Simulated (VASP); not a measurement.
# Mg (P6/mmm) in VASP: single point with LDA

Aim: the single point of Mg with LDA.

All numbers are computed with VASP 6.6.1; they aren't measurements. Logs are shortened: lines on timing, memory, paths and dates and some standing lists are left out, and cuts for length are marked.

**1. The cell of the first run**

Symmetry: P6/mmm, No. 191, hexagonal system. Conventional cell: a = 3.050 Å, b = 3.050 Å, c = 3.045 Å, α = 90.00°, β = 90.00°, γ = 120.00°. Mg (site symmetry 6/mmm) has 8 Mg at 3.04 to 3.05 Å within 4.0 Å.

This isn't the form of Mg at room conditions, which is hcp.

**2. Single point, LDA**

POSCAR reads:

```
Mg
1.0
    3.0502998000      0.0000000000      0.0000000000
   -1.5251499000      2.6416371200      0.0000000000
    0.0000000000      0.0000000000      3.0448375700
Mg
1
Direct
    0.0000000000      0.0000000000      0.0000000000
```

INCAR.step1 reads:

```
SYSTEM = Mg
PREC = Accurate
ENCUT = 520
EDIFF = 1E-6
ISMEAR = 1
SIGMA = 0.1
LREAL = .False.
LASPH = .True.
NELM = 120
ALGO = Normal
ISIF = 2
LWAVE = .False.
LCHARG = .True.
NBANDS = 7
GGA_COMPAT = .False.
NEDOS = 2001
LORBIT = 11
```

KPOINTS.step1 reads:

```
regular mesh
0
Gamma
  10 10 8
  0 0 0
```

INCAR.step2 reads:

```
SYSTEM = Mg
PREC = Accurate
ENCUT = 520
EDIFF = 1E-6
ISMEAR = -5
SIGMA = 0.1
LREAL = .False.
LASPH = .True.
NELM = 120
ALGO = Normal
ISIF = 2
LWAVE = .False.
LCHARG = .False.
LORBIT = 10
NBANDS = 7
NEDOS = 2001
ICHARG = 11
GGA_COMPAT = .False.
```

KPOINTS.step2 reads:

```
regular mesh
0
Gamma
  15 15 12
  0 0 0
```

Potentials or basis: VASP PAW LDA potentials, release 64 (Mg).

Run with:

```bash
$ cat potpaw_LDA.64/Mg/POTCAR > POTCAR
$ cp INCAR.step1 INCAR
$ cp KPOINTS.step1 KPOINTS
$ mpirun -np 1 vasp_std > vasp.out
$ cp INCAR.step2 INCAR
$ cp KPOINTS.step2 KPOINTS
$ mpirun -np 1 vasp_std > vasp.out
```

OUTCAR:

```text
SYSTEM = Mg
   PREC = Accurate
   ENCUT = 520
   EDIFF = 1E-6
   ISMEAR = -5
   LREAL = .False.
   LASPH = .True.
   NELM = 120
   ISIF = 2
   LORBIT = 10
   ICHARG = 11

 ion  position               nearest neighbor table
   1  0.000  0.000  0.000-

  LATTYP: Found a hexagonal cell.
 ALAT       =     3.0502998000
 C/A-ratio  =     0.9982092809

  Lattice vectors:

 A1 = (   3.0502998000,   0.0000000000,   0.0000000000)
 A2 = (  -1.5251499000,   2.6416371200,   0.0000000000)
 A3 = (   0.0000000000,   0.0000000000,   3.0448375700)

Analysis of symmetry for initial positions (statically):
=====================================================================
 Subroutine PRICEL returns:
 Original cell was already a primitive cell.

 Routine SETGRP: Setting up the symmetry group for a
 hexagonal supercell.

 Subroutine GETGRP returns: Found 24 space group operations
 (whereof 24 operations were pure point group operations)
 out of a pool of 24 trial point group operations.

The static configuration has the point symmetry D_6h.

Analysis of symmetry for dynamics (positions and initial velocities):
=====================================================================
 Subroutine PRICEL returns:
 Original cell was already a primitive cell.

 Routine SETGRP: Setting up the symmetry group for a
 hexagonal supercell.

 Subroutine GETGRP returns: Found 24 space group operations
 (whereof 24 operations were pure point group operations)
 out of a pool of 24 trial point group operations.

The dynamic configuration has the point symmetry D_6h.

 Subroutine INISYM returns: Found 24 space group operations
 (whereof 24 operations are pure point group operations),
 and found     1 'primitive' translations

----------------------------------------------------------------------------------------

                                     Primitive cell

  volume of cell :      24.5346

  direct lattice vectors                    reciprocal lattice vectors
     3.050299800  0.000000000  0.000000000     0.327836628  0.189276565  0.000000000
    -1.525149900  2.641637120  0.000000000     0.000000000  0.378553130  0.000000000
     0.000000000  0.000000000  3.044837570     0.000000000  0.000000000  0.328424744

  length of vectors
     3.050299800  3.050299803  3.044837570     0.378553130  0.378553130  0.328424744

  position of ions in fractional coordinates (direct lattice)
     0.000000000  0.000000000  0.000000000

  ion indices of the primitive-cell ions
   primitive index   ion index
                 1           1

----------------------------------------------------------------------------------------

 KPOINTS: regular mesh

Automatic generation of k-mesh.
 Grid dimensions read from file:
 generate k-points for:   15   15   12

 Generating k-lattice:

  Cartesian coordinates                     Fractional coordinates (reciprocal lattice)
     0.021855775  0.012618438  0.000000000     0.066666667  0.000000000  0.000000000
     0.000000000  0.025236875  0.000000000     0.000000000  0.066666667  0.000000000
     0.000000000  0.000000000  0.027368729     0.000000000  0.000000000  0.083333333

  Length of vectors
     0.025236875  0.025236875  0.027368729

  Shift w.r.t. Gamma in fractional coordinates (k-lattice)
     0.000000000  0.000000000  0.000000000

 TETIRR: Found   2748 inequivalent tetrahedra from    16200

 Subroutine IBZKPT returns following result:
 ===========================================

 Found    189 irreducible k-points:

 Following reciprocal coordinates:
            Coordinates               Weight
  0.000000  0.000000  0.000000      1.000000
  0.066667 -0.000000  0.000000      6.000000
  0.133333 -0.000000  0.000000      6.000000
  0.200000  0.000000  0.000000      6.000000
  0.266667 -0.000000  0.000000      6.000000
  0.333333 -0.000000  0.000000      6.000000
[... 16 lines left out ...]
  0.333333  0.200000  0.000000     12.000000
  0.400000  0.200000  0.000000      6.000000
 [... further k-points ...]
   k-points           NKPTS =    189   k-points in BZ     NKDIM =    189   number of bands    NBANDS=      7
   number of dos      NEDOS =   2001   number of ions     NIONS =      1
   total plane-waves  NPLWV =  13824
   dimension x,y,z NGX =    24 NGY =   24 NGZ =   24
   dimension x,y,z NGXF=    48 NGYF=   48 NGZF=   48
   ions per type =               1
   NGX,Y,Z   is equivalent  to a cutoff of  13.08, 13.08, 13.10 a.u.
   NGXF,Y,Z  is equivalent  to a cutoff of  26.16, 26.16, 26.21 a.u.
 SYSTEM =  Mg
   PREC   = accura    normal or accurate (medium, high low for compatibility)
   ISTART =      0    job   : 0-new  1-cont  2-samecut
   ICHARG =     11    charge: 1-file 2-atom 10-const
   ISPIN  =      1    spin polarized calculation?
   LNONCOLLINEAR =      F non collinear calculations
   LSORBIT =      F    spin-orbit coupling
   LASPH  =      T    aspherical Exc in radial PAW
   ENCUT  =  520.0 eV  38.22 Ry    6.18 a.u.   5.67  5.67  5.66*2*pi/ulx,y,z
   NELM   =    120;   NELMIN=  2; NELMDL=  0     # of ELM steps
   EDIFF  = 0.1E-05   stopping-criterion for ELM
   LREAL  =      F    real-space projection
   EDIFFG = 0.1E-04   stopping-criterion for IOM
   NSW    =      0    number of steps for IOM
   IBRION =     -1    ionic relax: 0-MD 1-quasi-New 2-CG
   NFREE  =      0    steps in history (QN), initial steepest desc. (CG)
   ISIF   =      2    stress and relaxation
   ISYM   =      2    0-nonsym 1-usesym 2-fastsym
   POTIM  = 0.5000    time-step for ionic-motion
   TEBEG  =    0.0;   TEEND  =   0.0 temperature during run
   PSTRESS=    0.0 pullay stress
   NELECT =       2.0000    total number of electrons
   NUPDOWN=      -1.0000    fix difference up-down
   EMIN   =  10.00;   EMAX   =-10.00  energy-range for DOS
   EFERMI =   0.00;   METHOD = LEGACY
   ISMEAR =    -5;   SIGMA  =   0.10  broadening in eV -4-tet -1-fermi 0-gaus
   EFERMI_NEDOS =   21; number of points for ismear=-14 and -15
   IALGO  =     38    algorithm
   IMIX   =      4    mixing-type and parameters
     AMIX     =   0.40;   BMIX     =  1.00
     AMIX_MAG =   1.60;   BMIX_MAG =  1.00
  volume/ion in A,a.u.               =      24.53       165.57
  Fermi-wavevector in a.u.,A,eV,Ry     =   0.709836  1.341396  6.855535  0.503868
  Thomas-Fermi vector in A             =   1.796524
   LORBIT       =     10    0 simple, 1 ext, 2 COOP (PROOUT), +10 PAW based schemes
   GGA     = CA    functional components
   LHFCALC =     F    Hartree Fock is set to
   AEXX    =    0.0000 exact exchange contribution
   IVDW    =     0    specifies the selected vdW correction
   LEPSILON=     F    determine dielectric tensor
   LRPA    =     F    only Hartree local field effects (RPA)
 non-spin polarized calculation
 Fermi weights with tetrahedron method with Bloechl corrections
  energy-cutoff  :      520.00
  volume of cell :       24.53
 maximum number of plane-waves:       672
 NGX is ok and might be reduce to    24

 number of electron       2.0000000 magnetization

 Free energy of the ion-electron system (eV)
  ---------------------------------------------------
  ext. energy  EPLUGINS =         0.00000000
  ---------------------------------------------------
  free energy    TOTEN  =        -1.56887062 eV

  energy without entropy =       -1.56887062  energy(sigma->0) =       -1.56887062

 E-fermi :   2.1431     XC(G=0):  -8.4388

 val. band max:        2.3110953834   @ k =   0.3333   0.3333   0.0833
 cond. band min:       1.9697133570   @ k =   0.4667   0.0667   0.2500
 fundamental gap:     -0.3413820263
 Fermi energy:         2.1431153252

 k-point     1 :       0.0000    0.0000    0.0000
  band No.  band energies     occupation
      1      -4.5263      2.00000
      2      10.0959      0.00000
      3      10.7667      0.00000
      4      14.6353      0.00000
      5      14.6353      0.00000
      6      15.5742      0.00000
      7      15.5742      0.00000

 k-point     2 :       0.0667   -0.0000    0.0000
  band No.  band energies     occupation
      1      -4.4303      2.00000
      2      10.0773      0.00000
      3      10.8461      0.00000
      4      13.1207      0.00000
      5      13.9030      0.00000
      6      15.5832      0.00000
      7      16.4691      0.00000

 k-point     3 :       0.1333   -0.0000    0.0000
  band No.  band energies     occupation
      1      -4.1431      2.00000
      2       9.7679      0.00000
      3      11.0846      0.00000
      4      11.3631      0.00000
      5      12.9955      0.00000
      6      15.1079      0.00000
      7      17.8624      0.00000

 k-point     4 :       0.2000    0.0000    0.0000
  band No.  band energies     occupation
      1      -3.6663      2.00000
      2       8.3256      0.00000
      3      10.7865      0.00000
      4      11.4826      0.00000
      5      12.2209      0.00000
      6      14.7386      0.00000
      7      19.4404      0.00000

 k-point     5 :       0.2667   -0.0000    0.0000
  band No.  band energies     occupation
      1      -3.0029      2.00000
      2       6.4596      0.00000
      3      10.6756      0.00000
      4      11.5985      0.00000
      5      12.0408      0.00000
      6      14.7132      0.00000
      7      20.4411      0.00000

 k-point     6 :       0.3333   -0.0000    0.0000
  band No.  band energies     occupation
      1      -2.1567      2.00000
      2       4.6522      0.00000
      3      10.5531      0.00000
      4      11.1315      0.00000
      5      12.7590      0.00000
      6      15.0941      0.00000
      7      18.8151      0.00000

 k-point     7 :       0.4000    0.0000    0.0000
  band No.  band energies     occupation
      1      -1.1332      2.00000
      2       2.9764     -0.08125
      3      10.4201      0.00000
      4      10.8203      0.00000
      5      13.6339      0.00000
      6      15.8186      0.00000
      7      17.3160      0.00000
[... 121 lines left out ...]
 k-point    20 :       0.4000    0.1333    0.0000
  band No.  band energies     occupation
      1       0.3246      2.00000
      2       1.7334      1.64124
      3       7.0327      0.00000
      4      13.9920      0.00000
      5      14.8872      0.00000
      6      16.2269      0.00000
      7      17.0791      0.00000

 k-point    21 :       0.2000    0.2000    0.0000
  band No.  band energies     occupation
      1      -1.9697      2.00000
      2       5.9111      0.00000
      3       6.3687      0.00000
      4      12.9220      0.00000
      5      13.6279      0.00000
      6      17.9343      0.00000
      7      18.5894      0.00000

 k-point    22 :       0.2667    0.2000    0.0000
  band No.  band energies     occupation
      1      -1.0407      2.00000
      2       4.3588      0.00000
      3       5.7690      0.00000
      4      13.7241      0.00000
      5      14.4336      0.00000
      6      17.8342      0.00000
      7      18.5607      0.00000

 k-point    23 :       0.3333    0.2000    0.0000
  band No.  band energies     occupation
      1       0.0586      2.00000
      2       2.7915      0.00689
      3       5.4942      0.00000
      4      14.6818      0.00000
      5      15.1885      0.00000
      6      17.1505      0.00000
      7      17.6136      0.00000

 k-point    24 :       0.4000    0.2000    0.0000
  band No.  band energies     occupation
      1       1.1581      2.00000
      2       1.5330      1.87178
      3       5.4046      0.00000
      4      15.5459      0.00000
      5      15.5952      0.00000
      6      16.0807      0.00000
      7      17.5347      0.00000

 [... further k-points ...]
[... 5 lines left out ...]
  --------------------------------------------------------------------------------------
  -------------------------------------------------------------------------------------
  Total       -0.1564485     -0.1564485     -0.0643382      0.0000000      0.0000000      0.0000000
  in kB      -10.2165003    -10.2165004     -4.2014541      0.0000000      0.0000000      0.0000000
  external PRESSURE =      -8.2114849 kB  Pullay stress =       0.0000000 kB

 VOLUME and BASIS-vectors are now :
 -----------------------------------------------------------------------------
  energy-cutoff  :      520.00
  volume of cell :       24.53
      direct lattice vectors                 reciprocal lattice vectors
     3.050299800  0.000000000  0.000000000     0.327836628  0.189276565  0.000000000
    -1.525149900  2.641637120  0.000000000     0.000000000  0.378553130  0.000000000
     0.000000000  0.000000000  3.044837570     0.000000000  0.000000000  0.328424744

 POSITION                                       TOTAL-FORCE (eV/Angst)
 -----------------------------------------------------------------------------------
      0.00000      0.00000      0.00000        -0.000000      0.000000      0.000000
 -----------------------------------------------------------------------------------
    total drift:                                0.000000      0.000000      0.000000

  FREE ENERGIE OF THE ION-ELECTRON SYSTEM (eV)
  ---------------------------------------------------
  free  energy   TOTEN  =        -1.5688706182 eV

  energy  without entropy=       -1.5688706182  energy(sigma->0) =       -1.56887062

 total charge

# of ion       s       p       d       tot
------------------------------------------
    1        0.241   0.119   0.010   0.371
```

Wall time 11 s (1 thread of Intel Xeon 8259CL, shared host); peak memory 0.15 GiB.

What came out:

| Item | Value |
| --- | --- |
| Valence electrons inside the program's atomic spheres | Mg 0.37 |

Levels at points of the mesh, in eV from the Fermi level:
| k point | band 1 | band 2 | band 3 | band 4 |
| --- | --- | --- | --- | --- |
| (0.00, 0.00, 0.00) | -6.67 | 7.95 | 8.62 | 12.49 |
| (0.00, 0.00, 0.50) | -3.04 | -2.34 | 14.60 | 14.60 |
